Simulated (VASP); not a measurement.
# SrSi53 (a cell with a defect) in VASP: electric field gradients with PBE

Aim: the electric field gradients of SrSi53 (a cell with a defect) with PBE.

All numbers are computed with VASP 6.6.1; they aren't measurements. Logs are shortened: lines on timing, memory, paths and dates and some standing lists are left out, and cuts for length are marked.

## Step 1: The cell of the first run

The cell holds a defect, 54 atoms: a = 11.513 Å, b = 11.513 Å, c = 11.513 Å, α = 60.00°, β = 60.00°, γ = 60.00°.

## Step 2: Electric field gradients, PBE

INCAR

```
SYSTEM = SrSi53
PREC = Accurate
ENCUT = 520
EDIFF = 1E-8
ISMEAR = -1
SIGMA = 0.01
LREAL = Auto
LASPH = .True.
NELM = 60
ALGO = Normal
ISIF = 2
LWAVE = .False.
LCHARG = .False.
GGA = PE
LEFG = .True.
NELECT = 224.0
NBANDS = 144
LUSENCCL = .False.
```

KPOINTS

```
Automatic mesh
0
Gamma
  2 2 2
  0 0 0
```

POSCAR

```
SrSi53
1.0
    0.0000000000      8.1406800000      8.1406800000
    8.1406800000      0.0000000000      8.1406800000
    8.1406800000      8.1406800000      0.0000000000
Sr Si
1 53
Direct
    0.2500000000      0.2500000000      0.2500000000
    0.2500000000      0.2500000000      0.5833333333
    0.2500000000      0.2500000000      0.9166666667
    0.2500000000      0.5833333333      0.2500000000
    0.2500000000      0.5833333333      0.5833333333
    0.2500000000      0.5833333333      0.9166666667
    0.2500000000      0.9166666667      0.2500000000
    0.2500000000      0.9166666667      0.5833333333
    0.2500000000      0.9166666667      0.9166666667
    0.5833333333      0.2500000000      0.2500000000
    0.5833333333      0.2500000000      0.5833333333
    0.5833333333      0.2500000000      0.9166666667
    0.5833333333      0.5833333333      0.2500000000
    0.5833333333      0.5833333333      0.5833333333
    0.5833333333      0.5833333333      0.9166666667
    0.5833333333      0.9166666667      0.2500000000
    0.5833333333      0.9166666667      0.5833333333
    0.5833333333      0.9166666667      0.9166666667
    0.9166666667      0.2500000000      0.2500000000
    0.9166666667      0.2500000000      0.5833333333
    0.9166666667      0.2500000000      0.9166666667
    0.9166666667      0.5833333333      0.2500000000
    0.9166666667      0.5833333333      0.5833333333
    0.9166666667      0.5833333333      0.9166666667
    0.9166666667      0.9166666667      0.2500000000
    0.9166666667      0.9166666667      0.5833333333
    0.9166666667      0.9166666667      0.9166666667
    0.1666666667      0.1666666667      0.1666666667
    0.1666666667      0.1666666667      0.5000000000
    0.1666666667      0.1666666667      0.8333333333
    0.1666666667      0.5000000000      0.1666666667
    0.1666666667      0.5000000000      0.5000000000
    0.1666666667      0.5000000000      0.8333333333
    0.1666666667      0.8333333333      0.1666666667
    0.1666666667      0.8333333333      0.5000000000
    0.1666666667      0.8333333333      0.8333333333
    0.5000000000      0.1666666667      0.1666666667
    0.5000000000      0.1666666667      0.5000000000
    0.5000000000      0.1666666667      0.8333333333
    0.5000000000      0.5000000000      0.1666666667
    0.5000000000      0.5000000000      0.5000000000
    0.5000000000      0.5000000000      0.8333333333
    0.5000000000      0.8333333333      0.1666666667
    0.5000000000      0.8333333333      0.5000000000
    0.5000000000      0.8333333333      0.8333333333
    0.8333333333      0.1666666667      0.1666666667
    0.8333333333      0.1666666667      0.5000000000
    0.8333333333      0.1666666667      0.8333333333
    0.8333333333      0.5000000000      0.1666666667
    0.8333333333      0.5000000000      0.5000000000
    0.8333333333      0.5000000000      0.8333333333
    0.8333333333      0.8333333333      0.1666666667
    0.8333333333      0.8333333333      0.5000000000
    0.8333333333      0.8333333333      0.8333333333
```

Potentials or basis: VASP PAW PBE potentials, release 64 (Sr_sv, Si).

Launch:

```sh
$ cat potpaw_PBE.64/Sr_sv/POTCAR potpaw_PBE.64/Si/POTCAR > POTCAR
$ mpirun -np 1 vasp_std > vasp.out
```

OUTCAR:

```text
SYSTEM = SrSi53
   PREC = Accurate
   ENCUT = 520
   EDIFF = 1E-8
   ISMEAR = -1
   LREAL = Auto
   LASPH = .True.
   NELM = 60
   ISIF = 2
   GGA = PE
   NELECT = 224.0

 ion  position               nearest neighbor table
   1  0.250  0.250  0.250-  28 2.35  29 2.35  31 2.35  37 2.35   7 3.84   8 3.84  10 3.84  12 3.84
                            16 3.84  19 3.84  20 3.84  22 3.84   2 3.84   3 3.84   4 3.84   6 3.84
   2  0.250  0.250  0.583-  29 2.35  30 2.35  32 2.35  38 2.35   1 3.84
   3  0.250  0.250  0.917-  28 2.35  30 2.35  33 2.35  39 2.35   1 3.84
   4  0.250  0.583  0.250-  31 2.35  32 2.35  34 2.35  40 2.35   1 3.84
   5  0.250  0.583  0.583-  32 2.35  33 2.35  35 2.35  41 2.35
   6  0.250  0.583  0.917-  31 2.35  33 2.35  36 2.35  42 2.35   1 3.84
   7  0.250  0.917  0.250-  34 2.35  35 2.35  43 2.35  28 2.35   1 3.84
   8  0.250  0.917  0.583-  35 2.35  36 2.35  44 2.35  29 2.35   1 3.84
   9  0.250  0.917  0.917-  30 2.35  34 2.35  45 2.35  36 2.35
  10  0.583  0.250  0.250-  37 2.35  38 2.35  40 2.35  46 2.35   1 3.84
  11  0.583  0.250  0.583-  38 2.35  39 2.35  41 2.35  47 2.35
  12  0.583  0.250  0.917-  37 2.35  39 2.35  42 2.35  48 2.35   1 3.84
  13  0.583  0.583  0.250-  40 2.35  41 2.35  43 2.35  49 2.35
  14  0.583  0.583  0.583-  41 2.35  42 2.35  44 2.35  50 2.35
  15  0.583  0.583  0.917-  40 2.35  42 2.35  45 2.35  51 2.35
  16  0.583  0.917  0.250-  43 2.35  44 2.35  52 2.35  37 2.35   1 3.84
  17  0.583  0.917  0.583-  44 2.35  45 2.35  53 2.35  38 2.35
  18  0.583  0.917  0.917-  39 2.35  43 2.35  54 2.35  45 2.35
[... 34 lines left out ...]
  53  0.833  0.833  0.500-  17 2.35  23 2.35  25 2.35  26 2.35
  54  0.833  0.833  0.833-  18 2.35  24 2.35  26 2.35  27 2.35

  LATTYP: Found a face centered cubic cell.
 ALAT       =    16.2813600000

  Lattice vectors:

 A1 = (   0.0000000000,   8.1406800000,   8.1406800000)
 A2 = (   8.1406800000,   0.0000000000,   8.1406800000)
 A3 = (   8.1406800000,   8.1406800000,   0.0000000000)

Analysis of symmetry for initial positions (statically):
=====================================================================
 Subroutine PRICEL returns:
 Original cell was already a primitive cell.

 Routine SETGRP: Setting up the symmetry group for a
 face centered cubic supercell.

 Subroutine GETGRP returns: Found 24 space group operations
 (whereof 24 operations were pure point group operations)
 out of a pool of 48 trial point group operations.

The static configuration has the point symmetry T_d .

Analysis of symmetry for dynamics (positions and initial velocities):
=====================================================================
 Subroutine PRICEL returns:
 Original cell was already a primitive cell.

 Routine SETGRP: Setting up the symmetry group for a
 face centered cubic supercell.

 Subroutine GETGRP returns: Found 24 space group operations
 (whereof 24 operations were pure point group operations)
 out of a pool of 48 trial point group operations.

The dynamic configuration has the point symmetry T_d .

 Subroutine INISYM returns: Found 24 space group operations
 (whereof 24 operations are pure point group operations),
 and found     1 'primitive' translations

----------------------------------------------------------------------------------------

                                     Primitive cell

  volume of cell :    1078.9766

  direct lattice vectors                    reciprocal lattice vectors
     0.000000000  8.140680000  8.140680000    -0.061419931  0.061419931  0.061419931
     8.140680000  0.000000000  8.140680000     0.061419931 -0.061419931  0.061419931
     8.140680000  8.140680000  0.000000000     0.061419931  0.061419931 -0.061419931

  length of vectors
    11.512660063 11.512660063 11.512660063     0.106382440  0.106382440  0.106382440

  position of ions in fractional coordinates (direct lattice)
     0.250000000  0.250000000  0.250000000
     0.250000000  0.250000000  0.583333333
[... 170 lines left out ...]
   NELECT =     224.0000    total number of electrons
   NUPDOWN=      -1.0000    fix difference up-down
   EMIN   =  10.00;   EMAX   =-10.00  energy-range for DOS
   EFERMI =   0.00;   METHOD = LEGACY
   ISMEAR =    -1;   SIGMA  =   0.01  broadening in eV -4-tet -1-fermi 0-gaus
   EFERMI_NEDOS =   21; number of points for ismear=-14 and -15
   IALGO  =     38    algorithm
   IMIX   =      4    mixing-type and parameters
     AMIX     =   0.40;   BMIX     =  1.00
     AMIX_MAG =   1.60;   BMIX_MAG =  1.00
  volume/ion in A,a.u.               =      19.98       134.84
  Fermi-wavevector in a.u.,A,eV,Ry     =   0.969364  1.831832 12.784936  0.939666
  Thomas-Fermi vector in A             =   2.099410
   LORBIT       =      0    0 simple, 1 ext, 2 COOP (PROOUT), +10 PAW based schemes
   GGA     = PE    functional components
   LHFCALC =     F    Hartree Fock is set to
   AEXX    =    0.0000 exact exchange contribution
   IVDW    =     0    specifies the selected vdW correction
   LEPSILON=     F    determine dielectric tensor
   LRPA    =     F    only Hartree local field effects (RPA)
 non-spin polarized calculation
  energy-cutoff  :      520.00
  volume of cell :     1078.98
 maximum number of plane-waves:     29123
 NGX is ok and might be reduce to    90

 number of electron     224.0000010 magnetization

 Free energy of the ion-electron system (eV)
  ---------------------------------------------------
  ext. energy  EPLUGINS =         0.00000000
  ---------------------------------------------------
  free energy    TOTEN  =      -267.17210443 eV

  energy without entropy =     -267.16159986  energy(sigma->0) =     -267.16685215

 E-fermi :   6.4538     XC(G=0):  -9.4921

 val. band max:        6.4458916342   @ k =   0.5000   0.5000   0.0000
 cond. band min:       6.5446591856   @ k =   0.5000   0.5000   0.0000
 fundamental gap:      0.0987675514
 Fermi energy:         6.4537747610

 k-point     1 :       0.0000    0.0000    0.0000
  band No.  band energies     occupation
      1     -27.8431      2.00000
      2     -10.6035      2.00000
      3     -10.6035      2.00000
      4     -10.6035      2.00000
      5      -6.1461      2.00000
      6      -4.8474      2.00000
[... 370 lines left out ...]
    123       7.8309      0.00000
    124       7.9108      0.00000
 [bands above 124 left out]

------------------------ aborting loop because EDIFF is reached ----------------------------------------

  FORCE on cell =-STRESS in cart. coord.  units (eV):
  Direction    XX          YY          ZZ          XY          YZ          ZX
  --------------------------------------------------------------------------------------
  -------------------------------------------------------------------------------------
  Total       50.5606088     50.5606088     50.5606088      0.0000000      0.0000000      0.0000000
  in kB       75.0776777     75.0776777     75.0776777      0.0000000      0.0000000      0.0000000
  external PRESSURE =      75.0776777 kB  Pullay stress =       0.0000000 kB

 VOLUME and BASIS-vectors are now :
 -----------------------------------------------------------------------------
  energy-cutoff  :      520.00
  volume of cell :     1078.98
      direct lattice vectors                 reciprocal lattice vectors
     0.000000000  8.140680000  8.140680000    -0.061419931  0.061419931  0.061419931
     8.140680000  0.000000000  8.140680000     0.061419931 -0.061419931  0.061419931
     8.140680000  8.140680000  0.000000000     0.061419931  0.061419931 -0.061419931

 POSITION                                       TOTAL-FORCE (eV/Angst)
 -----------------------------------------------------------------------------------
      4.07034      4.07034      4.07034        -0.000000      0.000000      0.000000
      6.78390      6.78390      4.07034        -0.063285     -0.063285     -0.294305
      9.49746      9.49746      4.07034         0.063285      0.063285     -0.294305
      6.78390      4.07034      6.78390        -0.063285     -0.294305     -0.063285
      9.49746      6.78390      6.78390         0.046786     -0.046786     -0.046786
     12.21102      9.49746      6.78390         0.294305      0.063285     -0.063285
[... 46 lines left out ...]
     10.85424     10.85424     13.56780        -0.028872     -0.028872      0.028872
     13.56780     13.56780     13.56780         0.028872      0.028872      0.028872
 -----------------------------------------------------------------------------------
    total drift:                               -0.000000     -0.000000     -0.000000

  FREE ENERGIE OF THE ION-ELECTRON SYSTEM (eV)
  ---------------------------------------------------
  free  energy   TOTEN  =      -267.1721044338 eV

  energy  without entropy=     -267.1615998595  energy(sigma->0) =     -267.16685215

 Electric field gradients (V/A^2)
---------------------------------------------------------------------
 ion       V_xx      V_yy      V_zz      V_xy      V_xz      V_yz
---------------------------------------------------------------------
   1       0.000    -0.000    -0.000     0.000     0.000     0.000
   2       2.357     2.357    -4.714     2.520     0.046     0.046
   3       2.357     2.357    -4.714     2.520    -0.046    -0.046
   4       2.357    -4.714     2.357     0.046     2.520     0.046
   5       0.000    -0.000    -0.000    -0.970    -0.970     0.970
   6      -4.714     2.357     2.357     0.046    -0.046    -2.519
[... 46 lines left out ...]
  53      -0.000    -0.000     0.000    -0.248     0.248     0.248
  54      -0.000    -0.000    -0.000    -0.248    -0.248    -0.248
---------------------------------------------------------------------

 Electric field gradients after diagonalization (V/A^2)
 (convention: |V_zz| > |V_xx| > |V_yy|)
----------------------------------------------------------------------
 ion       V_xx      V_yy      V_zz     asymmetry (V_yy - V_xx)/ V_zz
----------------------------------------------------------------------
   1      -0.000    -0.000     0.000       0.000
   2      -4.715    -0.163     4.877       0.933
   3      -4.715    -0.163     4.877       0.933
   4      -4.715    -0.163     4.877       0.933
   5      -0.970    -0.970     1.940       0.000
   6      -4.715    -0.162     4.877       0.933
[... 46 lines left out ...]
  53       0.248     0.248    -0.496       0.000
  54       0.248     0.248    -0.496       0.000
----------------------------------------------------------------------

           NMR quadrupolar parameters

 Cq : quadrupolar parameter    Cq=e*Q*V_zz/h
 eta: asymmetry parameters     (V_yy - V_xx)/ V_zz
 Q  : nuclear electric quadrupole moment in mb (millibarn)
----------------------------------------------------------------------
 ion       Cq(MHz)       eta       Q (mb)
----------------------------------------------------------------------
   1       0.000       0.000       1.000
   2       0.012       0.933       1.000
   3       0.012       0.933       1.000
   4       0.012       0.933       1.000
   5       0.005       0.000       1.000
   6       0.012       0.933       1.000
[... 46 lines left out ...]
  53      -0.001       0.000       1.000
  54      -0.001       0.000       1.000
----------------------------------------------------------------------
```

It took 2 min on 1 × NVIDIA H100 80GB with 1 thread of Intel Xeon 8481C, shared host; peak memory 1.9 GiB.

Results:

```
Free energy                             : -267.1721 eV
Largest force                           : 5.460 eV/Å
Largest electric field gradient by atom : Sr -0.0; Si +4.9, +1.9, +2.1, +1.3, -28.8, -6.8, -0.0, -0.5 (each value once) V/Å²
```

Forces in eV/Å, atoms in the order of the input:
```
Sr   0.000  0.000  0.000
Si  -0.063 -0.063 -0.294
Si   0.063  0.063 -0.294
Si  -0.063 -0.294 -0.063
Si   0.047 -0.047 -0.047
Si   0.294  0.063 -0.063
Si   0.063 -0.294  0.063
Si   0.294 -0.063  0.063
Si   0.003 -0.003 -0.003
Si  -0.294 -0.063 -0.063
Si  -0.047  0.047 -0.047
Si   0.063  0.294 -0.063
Si  -0.047 -0.047  0.047
Si   0.047  0.047  0.047
Si   0.000  0.000 -0.059
Si   0.063 -0.063  0.294
Si   0.000 -0.059  0.000
Si   0.059  0.000  0.000
Si  -0.294  0.063  0.063
Si  -0.063  0.294  0.063
Si  -0.003  0.003 -0.003
Si  -0.063  0.063  0.294
Si  -0.059  0.000  0.000
Si   0.000  0.059  0.000
Si  -0.003 -0.003  0.003
Si   0.000  0.000  0.059
Si   0.003  0.003  0.003
Si  -3.152 -3.152 -3.152
Si   3.152  3.152 -3.152
Si   0.000  0.000  0.313
Si   3.152 -3.152  3.152
Si  -0.056  0.036  0.036
Si  -0.036  0.056  0.036
Si   0.000  0.313  0.000
Si  -0.036  0.036  0.056
Si  -0.313  0.000  0.000
Si  -3.152  3.152  3.152
Si   0.036 -0.056  0.036
Si   0.056 -0.036  0.036
Si   0.036  0.036 -0.056
Si   0.000  0.000  0.000
Si  -0.036 -0.036 -0.056
Si   0.056  0.036 -0.036
Si  -0.036 -0.056 -0.036
Si   0.029 -0.029 -0.029
Si   0.313  0.000  0.000
Si   0.036 -0.036  0.056
Si   0.000 -0.313  0.000
Si   0.036  0.056 -0.036
Si  -0.056 -0.036 -0.036
Si  -0.029  0.029 -0.029
Si   0.000  0.000 -0.313
Si  -0.029 -0.029  0.029
Si   0.029  0.029  0.029
```

Electric field gradients, principal values (V/Å²):
| atom | least | middle | greatest (by size) |
| --- | --- | --- | --- |
| 1 Sr | 0.000 | 0.000 | 0.000 |
| 2 Si | -0.163 | -4.715 | 4.877 |
| 3 Si | -0.163 | -4.715 | 4.877 |
| 4 Si | -0.163 | -4.715 | 4.877 |
| 5 Si | -0.970 | -0.970 | 1.940 |
| 6 Si | -0.162 | -4.715 | 4.877 |
| 7 Si | -0.163 | -4.715 | 4.877 |
| 8 Si | -0.162 | -4.715 | 4.877 |
| 9 Si | -1.074 | -1.074 | 2.149 |
| 10 Si | -0.163 | -4.715 | 4.877 |
| 11 Si | -0.970 | -0.970 | 1.940 |
| 12 Si | -0.162 | -4.715 | 4.877 |
| 13 Si | -0.970 | -0.970 | 1.940 |
| 14 Si | -0.970 | -0.970 | 1.940 |
| 15 Si | -0.145 | -1.177 | 1.321 |
| 16 Si | -0.162 | -4.715 | 4.877 |
| 17 Si | -0.145 | -1.177 | 1.321 |
| 18 Si | -0.145 | -1.177 | 1.322 |
| 19 Si | -0.163 | -4.715 | 4.877 |
| 20 Si | -0.162 | -4.715 | 4.877 |
| 21 Si | -1.074 | -1.074 | 2.149 |
| 22 Si | -0.162 | -4.715 | 4.877 |
| 23 Si | -0.145 | -1.177 | 1.321 |
| 24 Si | -0.145 | -1.177 | 1.322 |
| 25 Si | -1.074 | -1.074 | 2.149 |
| 26 Si | -0.145 | -1.177 | 1.322 |
| 27 Si | -1.074 | -1.074 | 2.149 |
| 28 Si | 14.419 | 14.419 | -28.837 |
| 29 Si | 14.419 | 14.419 | -28.838 |
| 30 Si | 0.929 | 5.918 | -6.847 |
| 31 Si | 14.419 | 14.419 | -28.838 |
| 32 Si | -0.456 | -1.492 | 1.948 |
| 33 Si | -0.456 | -1.492 | 1.948 |
| 34 Si | 0.929 | 5.918 | -6.847 |
| 35 Si | -0.456 | -1.492 | 1.948 |
| 36 Si | 0.929 | 5.918 | -6.847 |
| 37 Si | 14.419 | 14.419 | -28.838 |
| 38 Si | -0.456 | -1.492 | 1.948 |
| 39 Si | -0.456 | -1.492 | 1.948 |
| 40 Si | -0.456 | -1.492 | 1.948 |
| 41 Si | 0.000 | 0.000 | 0.000 |
| 42 Si | -0.456 | -1.492 | 1.948 |
| 43 Si | -0.456 | -1.492 | 1.948 |
| 44 Si | -0.456 | -1.492 | 1.948 |
| 45 Si | 0.248 | 0.248 | -0.496 |
| 46 Si | 0.929 | 5.918 | -6.847 |
| 47 Si | -0.456 | -1.492 | 1.948 |
| 48 Si | 0.929 | 5.918 | -6.847 |
| 49 Si | -0.456 | -1.492 | 1.948 |
| 50 Si | -0.456 | -1.492 | 1.948 |
| 51 Si | 0.248 | 0.248 | -0.496 |
| 52 Si | 0.929 | 5.918 | -6.847 |
| 53 Si | 0.248 | 0.248 | -0.496 |
| 54 Si | 0.248 | 0.248 | -0.496 |

Caveat: the cell carries a net charge on a neutralising background, which shifts energy and pressure; the cell is charged against a uniform background, so pressure and absolute levels hang on convention; without QUAD_EFG the Cq values of the log hold for a quadrupole moment of 1 mb, not for the nuclei.
